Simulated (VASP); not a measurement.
A run of VASP 6.6.1:

File INCAR:

```
PREC = Accurate
ENCUT = 500
EDIFF = 1E-6
ISMEAR = 0
SIGMA = 0.02
LREAL = False
LASPH = True
NELM = 120
ALGO = Normal
ISIF = 2
LWAVE = False
LCHARG = False
GGA = PS
NBANDS = 28
GGA_COMPAT = False
```

File KPOINTS:

```
Automatic mesh
0
Gamma
  8 8 6
```

Contents of POSCAR:

```
PbS
1.0
    1.9610391835     -5.7983456650      0.1499314280
    2.0782289502      5.8390295397     -0.0251342663
    0.1283796282     -0.0625208789      4.0973214204
Pb S
2 2
Direct
    0.8497783128      0.1085332391      0.7414986512
    0.1049253349      0.8374627779      0.2612167329
    0.6664872342      0.4018604740      0.7380424954
    0.3788091181      0.6521435089      0.2592421206
```

Potentials or basis: VASP PAW PBE potentials, release 64 (Pb_d, S).

Command:

```bash
$ cat potpaw_PBE.64/Pb_d/POTCAR potpaw_PBE.64/S/POTCAR > POTCAR
$ mpirun -np 1 vasp_std > vasp.out
```

Hardware: 1 thread of Oxide Virtual Turin-like Processor (shared host).

**Question.** How long does it take, and how much memory?

**Answer.** Run time: 10 min on 1 thread of Oxide Virtual Turin-like Processor, with other jobs on the host, peak memory 0.5 GiB. Counts: scf iterations 12, k points 196.
